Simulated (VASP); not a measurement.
Here is a VASP 6.6.1 calculation.

The input INCAR:

```
SYSTEM = GaP
PREC = Accurate ; ENCUT = 500
EDIFF = 1E-6 ; ISMEAR = 0
SIGMA = 0.02 ; LREAL = .False.
LASPH = .True. ; NELM = 120
ALGO = Normal ; ISIF = 2
LWAVE = .False. ; LCHARG = .False.
GGA = PE ; NBANDS = 16
GGA_COMPAT = .False.
```

Contents of KPOINTS:

```
regular mesh
0
Gamma
  9 9 9
  0 0 0
```

File POSCAR:

```
GaP
1.0
    4.0500342335      0.0000000000      0.0000000000
   -2.0250171167      3.5074325324      0.0000000000
    2.0250171167     -1.1691441775      3.1291143127
Ga P
1 1
Direct
    0.0021200199     -0.0021200199     -0.0063600597
    0.7478799801      0.2521200199      0.7563600597
```

Potentials or basis: VASP PAW PBE potentials, release 64 (Ga_d, P).

Run with:

```sh
$ cat potpaw_PBE.64/Ga_d/POTCAR potpaw_PBE.64/P/POTCAR > POTCAR
$ mpirun -np 1 vasp_std > vasp.out
```

Problem. Predict the band gap on the k mesh.

Solution. 0.77 eV (least direct gap 0.83 eV).

Problem. What does it give for the pressure?

Solution. -4.1 GPa.

Stress tensor (GPa, compression positive):
```
-6.17  0.00  0.00
 0.00 -6.17  0.00
 0.00  0.00  0.04
```

Caveat: the stress differs along the axes, from -6 to 0 GPa; semilocal functionals underestimate gaps, and a narrow one can read as zero. A k mesh can miss the band edges.

The PBE single point behind this (2 atoms in its input) needed 52 s of wall time on one MPI rank of Intel Xeon 8259CL. The host was shared with other jobs, which can slow a run.
